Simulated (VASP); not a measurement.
# Lu4SiGe2 (R3m) in VASP: single point with PBE

Aim: the single point of Lu4SiGe2 with PBE.

Program: VASP 6.6.1. These are calculated values, not measurements. Logs are shortened: lines on timing, memory, paths and dates and some standing lists are left out, and cuts for length are marked.

## Step 1: The cell of the first run

It takes space group R3m (No. 160, trigonal). The conventional cell has a = 5.332 Å, b = 5.332 Å, c = 21.900 Å, α = 90.00°, β = 90.00°, γ = 120.00°. Ge (site symmetry 3m) has 10 Lu at 2.94 to 3.72 Å and 1 Ge at 3.08 Å and 3 Si at 3.27 Å within 3.9 Å. Within 4.1 Å of Ge (site symmetry 3m) lie 1 Ge at 3.08 Å and 1 Si at 3.11 Å and 12 Lu at 3.34 to 3.79 Å. Within 3.7 Å of Si (site symmetry 3m) lie 10 Lu at 2.80 to 3.66 Å and 4 Ge at 3.11 to 3.27 Å. Within 3.9 Å of Lu (site symmetry 3m) lie 5 Lu at 2.97 to 3.52 Å and 3 Si at 3.23 Å and 6 Ge at 3.72 to 3.74 Å. Within 3.9 Å of Lu (site symmetry 3m) lie 5 Lu at 2.97 to 3.50 Å and 6 Ge at 3.20 to 3.79 Å and 3 Si at 3.66 Å. Within 3.7 Å of Lu (site symmetry 3m) lie 1 Si at 2.80 Å and 4 Lu at 3.18 to 3.52 Å and 6 Ge at 3.38 to 3.51 Å. Within 3.9 Å of Lu (site symmetry 3m) lie 4 Ge at 2.94 to 3.34 Å and 4 Lu at 3.19 to 3.50 Å and 3 Si at 3.58 Å.

## Step 2: Single point, PBE

Input file INCAR:

```
PREC     = Accurate       # precision mode
ENCUT    = 520            # plane-wave cutoff, eV
EDIFF    = 1E-6           # SCF threshold, eV
ISMEAR   = -1             # smearing method
SIGMA    = 0.1            # smearing width, eV
LREAL    = F              # projectors in reciprocal space
LASPH    = T              # aspherical terms in the spheres
NELM     = 100            # most SCF steps
ALGO     = Normal         # electronic algorithm
ISIF     = 2              # what is computed and relaxed
LWAVE    = F              # write WAVECAR
LCHARG   = T              # write CHGCAR
GGA      = PE             # functional
LVHAR    = T            
NBANDS   = 75             # bands
KPAR     = 4
```

Input file KPOINTS:

```
regular mesh
0
Gamma
  8 8 8
```

Input file POSCAR:

```
Lu4SiGe2
1.0
    5.3319820000      0.0000000000      0.0000000000
   -2.6659910000      4.6176400000      0.0000000000
   -2.6659910000      1.5392130000      7.2999840000
Ge Si Lu
2 1 4
Direct
    0.4069500000      0.5930500000      0.2208500000
    0.2664500000      0.7335500000      0.7993500000
    0.1244000000      0.8756000000      0.3732000000
    0.8360000000      0.1640000000      0.5080000000
    0.7006000000      0.2994000000      0.1018000000
    0.9967000000      0.0033000000      0.9901000000
    0.5410000000      0.4590000000      0.6230000000
```

Potentials or basis: VASP PAW PBE potentials, release 64 (Ge_d, Si, Lu).

Started as:

```
$ cat potpaw_PBE.64/Ge_d/POTCAR potpaw_PBE.64/Si/POTCAR potpaw_PBE.64/Lu/POTCAR > POTCAR
$ mpirun -np 4 vasp_std > vasp.out
```

OUTCAR:

```text
PREC = Accurate
   ENCUT = 520
   EDIFF = 1E-6
   ISMEAR = -1
   LREAL = F
   LASPH = T
   NELM = 100
   ISIF = 2
   GGA = PE

 ion  position               nearest neighbor table
   1  0.407  0.593  0.221-   7 2.94   5 3.20   5 3.20   5 3.20
   2  0.266  0.734  0.799-   7 3.34   7 3.34   7 3.34
   3  0.124  0.876  0.373-   6 2.80   4 3.23   4 3.23   4 3.23
   4  0.836  0.164  0.508-   5 2.97   7 3.19   7 3.19   7 3.19   3 3.23   3 3.23   3 3.23   6 3.52

   5  0.701  0.299  0.102-   4 2.97   6 3.18   6 3.18   6 3.18   1 3.20   1 3.20   1 3.20   7 3.50

   6  0.997  0.003  0.990-   3 2.80   5 3.18   5 3.18   5 3.18   4 3.52
   7  0.541  0.459  0.623-   1 2.94   4 3.19   4 3.19   4 3.19   2 3.34   2 3.34   2 3.34   5 3.50

  LATTYP: Found a trigonal (rhomboedric) cell.
 ALAT       =     7.9225298481
 COS(alpha) =     0.7735247069

  Lattice vectors:

 A1 = (   0.0000000000,  -3.0784270000,   7.2999840000)
 A2 = (   2.6659910000,   1.5392130000,   7.2999840000)
 A3 = (  -2.6659910000,   1.5392130000,   7.2999840000)

Analysis of symmetry for initial positions (statically):
=====================================================================
 Subroutine PRICEL returns:
 Original cell was already a primitive cell.

 Routine SETGRP: Setting up the symmetry group for a
 trigonal (rhombohedral) supercell.

 Subroutine GETGRP returns: Found  6 space group operations
 (whereof  6 operations were pure point group operations)
 out of a pool of 12 trial point group operations.

The static configuration has the point symmetry C_3v.

Analysis of symmetry for dynamics (positions and initial velocities):
=====================================================================
 Subroutine PRICEL returns:
 Original cell was already a primitive cell.

 Routine SETGRP: Setting up the symmetry group for a
 trigonal (rhombohedral) supercell.

 Subroutine GETGRP returns: Found  6 space group operations
 (whereof  6 operations were pure point group operations)
 out of a pool of 12 trial point group operations.

The dynamic configuration has the point symmetry C_3v.

 Subroutine INISYM returns: Found  6 space group operations
 (whereof  6 operations are pure point group operations),
 and found     1 'primitive' translations

----------------------------------------------------------------------------------------

                                     Primitive cell

[... 103 lines left out ...]
   NSW    =      0    number of steps for IOM
   IBRION =     -1    ionic relax: 0-MD 1-quasi-New 2-CG
   NFREE  =      0    steps in history (QN), initial steepest desc. (CG)
   ISIF   =      2    stress and relaxation
   ISYM   =      2    0-nonsym 1-usesym 2-fastsym
   POTIM  = 0.5000    time-step for ionic-motion
   TEBEG  =    0.0;   TEEND  =   0.0 temperature during run
   PSTRESS=    0.0 pullay stress
   NELECT =     132.0000    total number of electrons
   NUPDOWN=      -1.0000    fix difference up-down
   EMIN   =  10.00;   EMAX   =-10.00  energy-range for DOS
   EFERMI =   0.00;   METHOD = LEGACY
   ISMEAR =    -1;   SIGMA  =   0.10  broadening in eV -4-tet -1-fermi 0-gaus
   EFERMI_NEDOS =   21; number of points for ismear=-14 and -15
   IALGO  =     38    algorithm
   IMIX   =      4    mixing-type and parameters
     AMIX     =   0.40;   BMIX     =  1.00
     AMIX_MAG =   1.60;   BMIX_MAG =  1.00
  volume/ion in A,a.u.               =      25.68       173.27
  Fermi-wavevector in a.u.,A,eV,Ry     =   1.477030  2.791182 29.682702  2.181617
  Thomas-Fermi vector in A             =   2.591484
   LORBIT       =      0    0 simple, 1 ext, 2 COOP (PROOUT), +10 PAW based schemes
   GGA     = PE    functional components
   LHFCALC =     F    Hartree Fock is set to
   AEXX    =    0.0000 exact exchange contribution
   IVDW    =     0    specifies the selected vdW correction
   LEPSILON=     F    determine dielectric tensor
   LRPA    =     F    only Hartree local field effects (RPA)
 non-spin polarized calculation
  energy-cutoff  :      520.00
  volume of cell :      179.73
 maximum number of plane-waves:      4870
   NGX = 19   NGY = 19   NGZ = 29

 number of electron     132.0000006 magnetization

 Free energy of the ion-electron system (eV)
  ---------------------------------------------------
  ext. energy  EPLUGINS =         0.00000000
  ---------------------------------------------------
  free energy    TOTEN  =       -31.64838473 eV

  energy without entropy =      -31.38817658  energy(sigma->0) =      -31.51828066

 E-fermi :   3.5471     XC(G=0): -10.5527

 val. band max:        3.5420515635   @ k =   0.5000   0.3750   0.0000
 cond. band min:       3.5528361050   @ k =   0.1250  -0.1250   0.2500
 fundamental gap:      0.0107845415
 Fermi energy:         3.5470635648

 k-point     1 :       0.0000    0.0000    0.0000
  band No.  band energies     occupation
      1     -53.2433      2.00000
      2     -53.1426      2.00000
      3     -53.1208      2.00000
      4     -53.0842      2.00000
      5     -24.0937      2.00000
      6     -24.0324      2.00000
[... 1861 lines left out ...]
     74       5.7489      0.00000
     75       5.8634      0.00000

 [... further k-points ...]

------------------------ aborting loop because EDIFF is reached ----------------------------------------

  FORCE on cell =-STRESS in cart. coord.  units (eV):
  Direction    XX          YY          ZZ          XY          YZ          ZX
  --------------------------------------------------------------------------------------
  -------------------------------------------------------------------------------------
  Total       -6.3670431     -6.3670656     -4.4807706      0.0000000      0.0000002     -0.0000000
  in kB      -56.7567763    -56.7569763    -39.9422603      0.0000000      0.0000018     -0.0000000
  external PRESSURE =     -51.1520043 kB  Pullay stress =       0.0000000 kB

 VOLUME and BASIS-vectors are now :
 -----------------------------------------------------------------------------
  energy-cutoff  :      520.00
  volume of cell :      179.73
      direct lattice vectors                 reciprocal lattice vectors
     5.331982000  0.000000000  0.000000000     0.187547520  0.108280420  0.045662205
    -2.665991000  4.617640000  0.000000000     0.000000000  0.216560841 -0.045662191
    -2.665991000  1.539213000  7.299984000     0.000000000  0.000000000  0.136986602

 POSITION                                       TOTAL-FORCE (eV/Angst)
 -----------------------------------------------------------------------------------
      0.00000      3.07843      1.61220        -0.000000      0.000000     -0.281668
     -2.66599      4.61764      5.83524        -0.000000      0.000000     -0.072504
     -2.66599      4.61764      2.72435         0.000000     -0.000000      0.745075
      2.66599      1.53921      3.70839         0.000000     -0.000000      0.341709
      2.66599      1.53921      0.74314        -0.000000      0.000000     -0.354129
      2.66599      1.53921      7.22771        -0.000000      0.000000     -0.991886
     -0.00000      3.07843      4.54789        -0.000000     -0.000000      0.613403
 -----------------------------------------------------------------------------------
    total drift:                               -0.000021      0.000040      0.000694

  FREE ENERGIE OF THE ION-ELECTRON SYSTEM (eV)
  ---------------------------------------------------
  free  energy   TOTEN  =       -31.6483847325 eV

  energy  without entropy=      -31.3881765824  energy(sigma->0) =      -31.51828066
```

stdout:

```text
POSCAR found type information on POSCAR GeSiLu
 POSCAR found :  3 types and       7 ions
 scaLAPACK will be used
 LDA part: xc-table for (Slater+PW92), standard interpolation
 POSCAR, INCAR and KPOINTS ok, starting setup
 FFT: planning ... GRIDC
 FFT: planning ... GRID_SOFT
 FFT: planning ... GRID
 WAVECAR not read
 entering main loop
```

Run time: 5.3 min. Hardware: 4 MPI ranks of Intel Xeon Platinum 8488C (Sapphire Rapids), shared host; peak memory 0.8 GiB.

Results:

```yaml
Free_energy: -31.6484 eV
Pressure: -5.1 GPa
Largest_force: 0.992 eV/Å
Band_gap_on_the_k_mesh: zero (bands 66 and 67 overlap by 0.64 eV)
```

Forces in eV/Å, atoms in the order of the input:
```
Ge   0.000  0.000 -0.282
Ge   0.000  0.000 -0.073
Si   0.000  0.000  0.745
Lu   0.000  0.000  0.342
Lu   0.000  0.000 -0.354
Lu   0.000  0.000 -0.992
Lu   0.000  0.000  0.613
```

Stress tensor (GPa, compression positive):
```
-5.68  0.00  0.00
 0.00 -5.68  0.00
 0.00  0.00 -3.99
```

Levels at points of the mesh, in eV from the Fermi level:
```csv
k point,band 63,band 64,band 65,band 66,band 67,band 68,band 69,band 70
"(0.00, 0.00, 0.00)",-1.75,-0.54,-0.54,-0.26,0.10,0.17,0.17,0.63
"(0.50, 0.00, 0.00)",-1.89,-1.41,-0.06,-0.02,0.02,0.82,0.95,1.08
"(0.50, 0.50, 0.00)",-1.87,-0.41,-0.15,0.01,0.23,0.37,0.73,1.10
"(0.00, 0.00, 0.50)",-1.36,-0.85,-0.85,-0.65,-0.49,-0.49,-0.02,0.93
```

Caveat: the cell stands under tension; spin-orbit coupling is left out, which moves the levels of the heavy elements.
